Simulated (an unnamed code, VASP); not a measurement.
**One calculation of Sb2Se5, two programs**

```
CELL_PARAMETERS angstrom
-3.92266 3.92266 3.40989
3.92266 -3.92266 3.40989
3.92266 3.92266 -3.40989
ATOMIC_POSITIONS crystal
Sb 0.20189 0.20189 0.00000
Sb 0.79811 0.79811 0.00000
Se 0.50000 0.50000 0.50000
Se 0.00000 0.00000 0.50000
Se 0.50000 0.00000 0.00000
Se 0.00000 0.50000 0.00000
Se 0.50000 0.50000 0.00000
```

Alike in both runs: task relaxation of cell and atoms; functional PBE; k mesh 4 × 4 × 4; occupations gaussian, width 0.1 eV; no spin polarisation.

|  | VASP | unnamed code |
| --- | --- | --- |
| version | VASP 6.6.1 | unnamed code |
| potentials or method | VASP PAW PBE potentials, release 64 (Sb, Se), cutoff 600 eV | scalar-relativistic, plane waves, PAW |
| valence electrons in the cell | 40 | 110 |

The unnamed code gave:

```
gap on the k mesh at the Fermi level, each at its own relaxed structure (eV)  : none
relaxed volume (Å³/atom)                                                      : 35.06
relaxed length of the cell vector where the two differ most in proportion (Å) : 6.875
```

Estimate VASP's values.

gap on the k mesh at the Fermi level, each at its own relaxed structure (eV): none; relaxed volume (Å³/atom): 35.07; relaxed length of the cell vector where the two differ most in proportion (Å): 6.877.

A gap of «none» marks a metal or a gap that the smearing closes. VASP's potentials hold 40 valence electrons a cell and the unnamed code's 110, so a difference there can come from the potentials and not from the codes.

Spin-orbit coupling is off throughout. Noted on VASP's run: the volume moved by over 15 %.

Run times:

- unnamed code: 75 s of wall time on 1 thread of an Intel Xeon Platinum 8581C (Emerald Rapids), started by `dft run input.yaml --threads 1 --pin off --max-ram 2560MiB --backend cpu --events-out ev --progress --plain --runs-dir out`.

Each time is that of a single run on a host shared with other jobs, which can slow it. The unnamed code's time covers its whole relaxation, of 11 steps. The unnamed code was a development build.
